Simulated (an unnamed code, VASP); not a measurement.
# Zr7Ge in VASP and in the unnamed code

```
CELL_PARAMETERS angstrom
0.00000 4.43826 4.43826
4.43826 0.00000 4.43826
4.43826 4.43826 0.00000
ATOMIC_POSITIONS crystal
Zr 0.00000 0.50000 0.50000
Zr 0.50000 0.00000 0.50000
Zr 0.50000 0.00000 0.00000
Zr 0.00000 0.50000 0.00000
Zr 0.50000 0.50000 0.50000
Zr 0.00000 0.00000 0.50000
Zr 0.50000 0.50000 0.00000
Ge 0.00000 0.00000 0.00000
```

Alike in both runs: task relaxation of cell and atoms; functional PBE; k mesh 6 × 6 × 6; occupations gaussian, width 0.1 eV; no spin polarisation.

|  | VASP | unnamed code |
| --- | --- | --- |
| version | VASP 6.6.1 | unnamed code |
| potentials or method | VASP PAW PBE potentials, release 64 (Zr_sv, Ge_d) | scalar-relativistic, plane waves, PAW |
| plane-wave cutoff (eV) | 500 | 420 |
| valence electrons in the cell | 98 | 98 |

VASP gave:

```
gap on the k mesh at the Fermi level, each at its own relaxed structure (eV)  : none
relaxed volume (Å³/atom)                                                      : 21.88
relaxed length of the cell vector where the two differ most in proportion (Å) : 6.279
```

Q: What did the unnamed code give for the same quantities?

A: gap on the k mesh at the Fermi level, each at its own relaxed structure (eV): none; relaxed volume (Å³/atom): 21.86; relaxed length of the cell vector where the two differ most in proportion (Å): 6.277.

A gap of «none» marks a metal or a gap that the smearing closes.

Cost of the runs:

- unnamed code: 24 s of wall time on 1 thread of an Arm Neoverse V1, started by `dft run input.yaml --threads 1 --pin off --max-ram 2560MiB --backend cpu --events-out ev --progress --plain --runs-dir out`.

Each time is that of a single run on a host shared with other jobs, which can slow it. The unnamed code's time covers its whole relaxation, of 2 steps. The unnamed code was a development build. These times show the scale of the cost.
